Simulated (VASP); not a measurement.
A run of VASP 6.6.1 is set up as follows.

The input INCAR:

```
ALGO = Fast
EDIFF = 1E-6
ENCUT = 520
GGA = PS
ISIF = 2
ISMEAR = 0
LASPH = True
LCHARG = False
LREAL = False
LWAVE = False
NBANDS = 19
NELM = 100
PREC = Accurate
SIGMA = 0.15
```

File KPOINTS:

```
k-points
0
Gamma
  24 24 14
```

The input POSCAR:

```
Ti
1.0
    2.9401721273      0.0000000000      0.0000000000
   -1.4700860637      2.5462637538      0.0000000000
    0.0000000000      0.0000000000      4.4677330012
Ti
2
Direct
    0.3333333333      0.6666666667      0.2500000000
    0.6666666667      0.3333333333      0.7500000000
```

Potentials or basis: VASP PAW PBE potentials, release 64 (Ti_sv).

Run with:

```console
$ cat potpaw_PBE.64/Ti_sv/POTCAR > POTCAR
$ mpirun -np 1 vasp_std > vasp.out
```

(1) Predict the band gap on the k mesh.

(2) Predict the pressure.

Answers

(1) zero (bands 12 and 13 overlap by 1.20 eV).

(2) -0.4 GPa.

Caveat: the PAW data sets were made with another functional, which shifts forces and pressure a little.

Run time: the PBEsol single point behind this (2 atoms in its input) needed 12 min of wall time on one MPI rank of Intel Xeon Platinum 8375C (Ice Lake). The host was shared with other jobs.
